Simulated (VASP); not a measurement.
Write the native input for VASP 6.6.1 that does the following.

- Task: relaxation of shape and atoms at fixed volume
- Functional: PBEsol
- Potentials or basis: VASP PAW PBE potentials, release 64 (Ni, Sb)
- Cutoff: 600 eV
- k mesh: 12 × 12 × 8
- Occupations: gaussian, width 0.1 eV
- Spin: no spin polarisation
- Dipole correction: no
- Further INCAR settings: ALGO = Normal; EDIFF = 1e-06; IBRION = 2; EDIFFG = -0.01; NSW = 50; ISIF = 4

The structure of NiSb lies in POSCAR:

```
NiSb
1.0
    3.9928107155      0.0000000000      0.0000000000
   -1.9964053577      3.4578755122      0.0000000000
    0.0000000000      0.0000000000      5.1697094763
Ni Sb
2 2
Direct
    0.0000000000      0.0000000000      0.0000000000
    0.0000000000      0.0000000000      0.5000000000
    0.3333333333      0.6666666667      0.2500000000
    0.6666666667      0.3333333333      0.7500000000
```

The input as run:

INCAR

```
  ALGO = Normal
  EDIFF = 1E-6
  EDIFFG = -0.01
  ENCUT = 600
  GGA = PS
  IBRION = 2
  ISIF = 4
  ISMEAR = 0
  LASPH = True
  LCHARG = False
  LREAL = False
  LWAVE = False
  NELM = 100
  NSW = 50
  PREC = Accurate
  SIGMA = 0.1
```

KPOINTS

```
k-points
0
Gamma
  12 12 8
```

Potentials or basis: VASP PAW PBE potentials, release 64 (Ni, Sb).

Launch:

```bash
$ cat potpaw_PBE.64/Ni/POTCAR potpaw_PBE.64/Sb/POTCAR > POTCAR
$ mpirun -np 1 vasp_std > vasp.out
```

Results of the run:

```yaml
Pressure_after_relaxing: -6.5 GPa
Band_gap_on_the_k_mesh: zero (bands 15 and 16 overlap by 3.15 eV)
```

Caveat: the PAW data sets were made with another functional, which shifts forces and pressure a little; spin-orbit coupling is left out, which moves the levels of the heavy elements.

Wall time 72 s on 1 thread of Intel Xeon 8481C, with other jobs on the host, peak memory 0.31 GiB.
